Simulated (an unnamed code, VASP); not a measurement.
# One calculation of In4B2As, two programs

```
In B As
1.0
    -2.68492    2.68492    5.90212
     2.68492   -2.68492    5.90212
     2.68492    2.68492   -5.90212
In B As
4 2 1
Direct
  0.50000 0.00000 0.50000
  0.00000 0.50000 0.50000
  0.24372 0.24372 0.00000
  0.75628 0.75628 0.00000
  0.43457 0.43457 0.00000
  0.56543 0.56543 0.00000
  0.00000 0.00000 0.00000
```

Alike in both runs: functional PBE; k mesh 6 × 6 × 6; occupations gaussian, width 0.1 eV; no spin polarisation.

The unnamed code relaxed the structure, and its values are those at the end. VASP's run is a single point on that final structure, the one shown.

```csv
,VASP,unnamed code
version,VASP 6.6.1,unnamed code
potentials or method,"VASP PAW PBE potentials, release 64 (In_d, B, As)","scalar-relativistic, plane waves, PAW"
plane-wave cutoff (eV),520,420
valence electrons in the cell,63,73
```

|  | VASP | unnamed code | unnamed code less VASP |
| --- | --- | --- | --- |
| gap on the k mesh at the Fermi level (eV) | none | none | - |
| pressure (GPa) | 0.0 | 0.0 | +0.01 |
| rms of the force components (eV/Å) | 0.011 | 0.003 | -0.0083 |

A gap of «none» marks a metal or a gap that the smearing closes. With one functional, cell and mesh, what is left measures potentials, basis and numerics. VASP's potentials hold 63 valence electrons a cell and the unnamed code's 73, so a difference there can come from the potentials and not from the codes.

How long it took:

- unnamed code: 244 s of wall time on 1 thread of an Arm Neoverse V2, started by `dft run input.yaml --threads 1 --pin off --max-ram 2560MiB --backend cpu --events-out ev --progress --plain --runs-dir out`.

Each run was timed once on a host shared with other jobs, which can slow it. The unnamed code's time covers its whole relaxation, of 17 steps. The unnamed code was a development build. These times show the scale of the cost.
